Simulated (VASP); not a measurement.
# Ba2C (Fm-3m) in VASP: single point with PBE

Aim: the single point of Ba2C with PBE.

All numbers are computed with VASP 6.6.1; they aren't measurements. Logs are shortened: lines on timing, memory, paths and dates and some standing lists are left out, and cuts for length are marked.

## Step 1: The cell of the first run

It takes space group Fm-3m (No. 225, cubic). Conventional cell: a = 7.013 Å, b = 7.013 Å, c = 7.013 Å, α = 90.00°, β = 90.00°, γ = 90.00°. Within 4.0 Å of C (site symmetry m-3m) lie 8 Ba at 3.04 Å. Ba (site symmetry -43m) has 4 C at 3.04 Å and 6 Ba at 3.51 Å within 4.0 Å.

## Step 2: Single point, PBE, non-collinear spin, zero start, spin-orbit coupling

Contents of INCAR:

```
PREC = Accurate ; ENCUT = 600
EDIFF = 1E-6 ; ISMEAR = -1
SIGMA = 0.02 ; LREAL = False
LASPH = True ; NELM = 200
ALGO = Normal ; ISIF = 2
LWAVE = False ; LCHARG = False
LNONCOLLINEAR = True ; MAGMOM = 0 0 0 0 0 0 0 0 0
LORBIT = 11 ; LSORBIT = True
GGA_COMPAT = False ; LORBMOM = True
GGA = PE ; NBANDS = 37
```

Contents of KPOINTS:

```
regular mesh
0
Gamma
  4 4 4
```

Contents of POSCAR:

```
Ba2C
1.0
    0.0000000000      3.5066490148      3.5066490148
    3.5066490148      0.0000000000      3.5066490148
    3.5066490148      3.5066490148      0.0000000000
C Ba
1 2
Direct
    0.0000000000      0.0000000000      0.0000000000
    0.2500000000      0.2500000000      0.2500000000
    0.7500000000      0.7500000000      0.7500000000
```

Potentials or basis: VASP PAW PBE potentials, release 64 (C, Ba_sv).

Started as:

```
$ cat potpaw_PBE.64/C/POTCAR potpaw_PBE.64/Ba_sv/POTCAR > POTCAR
$ mpirun -np 1 vasp_ncl > vasp.out
```

OUTCAR:

```text
PREC = Accurate
   ENCUT = 600
   EDIFF = 1E-6
   ISMEAR = -1
   LREAL = False
   LASPH = True
   NELM = 200
   ISIF = 2
   LNONCOLLINEAR = True
   LORBIT = 11
   LSORBIT = True
   GGA = PE

 ion  position               nearest neighbor table
   1  0.000  0.000  0.000-   3 3.04   3 3.04   3 3.04   2 3.04   2 3.04   2 3.04   3 3.04   2 3.04

   2  0.250  0.250  0.250-   1 3.04   1 3.04   1 3.04   1 3.04   3 3.51   3 3.51   3 3.51   3 3.51
                             3 3.51   3 3.51
   3  0.750  0.750  0.750-   1 3.04   1 3.04   1 3.04   1 3.04   2 3.51   2 3.51   2 3.51   2 3.51
                             2 3.51   2 3.51

  LATTYP: Found a face centered cubic cell.
 ALAT       =     7.0132980296

  Lattice vectors:

 A1 = (   0.0000000000,   3.5066490148,   3.5066490148)
 A2 = (   3.5066490148,   0.0000000000,   3.5066490148)
 A3 = (   3.5066490148,   3.5066490148,   0.0000000000)

Analysis of symmetry for initial positions (statically):
=====================================================================
 Subroutine PRICEL returns:
 Original cell was already a primitive cell.

 Routine SETGRP: Setting up the symmetry group for a
 face centered cubic supercell.

 Subroutine GETGRP returns: Found 48 space group operations
 (whereof 48 operations were pure point group operations)
 out of a pool of 48 trial point group operations.

The static configuration has the point symmetry O_h .

Analysis of symmetry for dynamics (positions and initial velocities):
=====================================================================
 Subroutine PRICEL returns:
 Original cell was already a primitive cell.

 Routine SETGRP: Setting up the symmetry group for a
 face centered cubic supercell.

 Subroutine GETGRP returns: Found 48 space group operations
 (whereof 48 operations were pure point group operations)
 out of a pool of 48 trial point group operations.

The dynamic configuration has the point symmetry O_h .

Analysis of structural, dynamic, and magnetic symmetry:
=====================================================================
 Subroutine PRICEL returns:
 Original cell was already a primitive cell.

 Routine SETGRP: Setting up the symmetry group for a
 face centered cubic supercell.

 Subroutine GETGRP returns: Found 48 space group operations
 (whereof 48 operations were pure point group operations)
[... 479 lines left out ...]
 -----------------------------------------------------------------------------------
      0.00000      0.00000      0.00000         0.000000      0.000000     -0.000000
      1.75332      1.75332      1.75332         0.000000      0.000000      0.000000
      5.25997      5.25997      5.25997        -0.000000     -0.000000     -0.000000
 -----------------------------------------------------------------------------------
    total drift:                                0.000000      0.000000      0.000000

  FREE ENERGIE OF THE ION-ELECTRON SYSTEM (eV)
  ---------------------------------------------------
  free  energy   TOTEN  =       -11.1821412908 eV

  energy  without entropy=      -11.1810015737  energy(sigma->0) =      -11.18157143

 orbital moment (x)

 # of ion     p       d       tot
 ----------------------------------------
  1         0.000   0.000   0.000
  2         0.000   0.000   0.000
  3         0.000  -0.000  -0.000
 ----------------------------------------
            0.000  -0.000  -0.000

 orbital moment (y)

 # of ion     p       d       tot
 ----------------------------------------
  1         0.000   0.000   0.000
  2         0.000   0.000   0.000
  3         0.000   0.000   0.000
 ----------------------------------------
            0.000   0.000   0.000

 orbital moment (z)

 # of ion     p       d       tot
 ----------------------------------------
  1         0.000   0.000   0.000
  2         0.000  -0.000  -0.000
  3         0.000  -0.000  -0.000
 ----------------------------------------
            0.000  -0.000  -0.000

 Spin-Orbit-Coupling matrix elements

 Ion:    1  E_soc:      0.0000585
 l=   1
     0.0000000     0.0000098     0.0000098
     0.0000098     0.0000000     0.0000098
     0.0000098     0.0000098     0.0000000
 l=   2
     0.0000000     0.0000000     0.0000000     0.0000000     0.0000000
     0.0000000     0.0000000     0.0000000     0.0000000     0.0000000
     0.0000000     0.0000000     0.0000000     0.0000000     0.0000000
     0.0000000     0.0000000     0.0000000     0.0000000     0.0000000
     0.0000000     0.0000000     0.0000000     0.0000000     0.0000000
 l=   3
     0.0000000     0.0000000     0.0000000     0.0000000     0.0000000     0.0000000     0.0000000
     0.0000000     0.0000000     0.0000000     0.0000000     0.0000000     0.0000000     0.0000000
     0.0000000     0.0000000     0.0000000     0.0000000     0.0000000     0.0000000     0.0000000
     0.0000000     0.0000000     0.0000000     0.0000000     0.0000000     0.0000000     0.0000000
[... 29 lines left out ...]
 l=   2
     0.0000000    -0.0001322     0.0000000    -0.0001322    -0.0001457
    -0.0001322     0.0000000    -0.0001093    -0.0001322    -0.0000364
     0.0000000    -0.0001093     0.0000000    -0.0001093     0.0000000
    -0.0001322    -0.0001322    -0.0001093     0.0000000    -0.0000364
    -0.0001457    -0.0000364     0.0000000    -0.0000364     0.0000000
 l=   3
     0.0000000     0.0000000     0.0000000     0.0000000     0.0000000     0.0000000     0.0000000
     0.0000000     0.0000000     0.0000000     0.0000000     0.0000000     0.0000000     0.0000000
     0.0000000     0.0000000     0.0000000     0.0000000     0.0000000     0.0000000     0.0000000
     0.0000000     0.0000000     0.0000000     0.0000000     0.0000000     0.0000000     0.0000000
     0.0000000     0.0000000     0.0000000     0.0000000     0.0000000     0.0000000     0.0000000
     0.0000000     0.0000000     0.0000000     0.0000000     0.0000000     0.0000000     0.0000000
     0.0000000     0.0000000     0.0000000     0.0000000     0.0000000     0.0000000     0.0000000

 total charge

# of ion       s       p       d       tot
------------------------------------------
    1        0.890   1.255   0.000   2.145
    2        2.043   5.547   0.475   8.066
    3        2.043   5.547   0.475   8.066
--------------------------------------------------
tot          4.977  12.349   0.951  18.277

 magnetization (x)

# of ion       s       p       d       tot
------------------------------------------
    1       -0.000  -0.000   0.000  -0.000
    2        0.000   0.000   0.000   0.000
    3        0.000   0.000   0.000   0.000
--------------------------------------------------
tot         -0.000   0.000   0.000   0.000

 magnetization (y)

# of ion       s       p       d       tot
------------------------------------------
    1       -0.000   0.000   0.000  -0.000
    2        0.000   0.000   0.000   0.000
    3        0.000   0.000   0.000   0.000
--------------------------------------------------
tot         -0.000   0.000   0.000  -0.000

 magnetization (z)

# of ion       s       p       d       tot
------------------------------------------
    1        0.000  -0.000   0.000   0.000
    2        0.000   0.000   0.000   0.000
    3        0.000  -0.000   0.000  -0.000
--------------------------------------------------
tot          0.000  -0.000   0.000  -0.000
```

Run time: 3 min. Hardware: 1 thread of Intel Xeon 8481C, shared host; peak memory 0.5 GiB.

What came out:

- Free energy: -11.1821 eV
- Pressure: 1.8 GPa
- Net moment: 0.00 μB per cell
- Valence electrons inside the program's atomic spheres: C 2.15; Ba 8.07

Moments on the atoms (μB; x, y, z):
```
C   0.00 0.00 0.00
Ba  0.00 0.00 0.00
Ba  0.00 0.00 0.00
```

Caveat: the k points lie up to 0.39 Å⁻¹ apart; the structure was generated, so it needn't be the stable form of Ba2C.
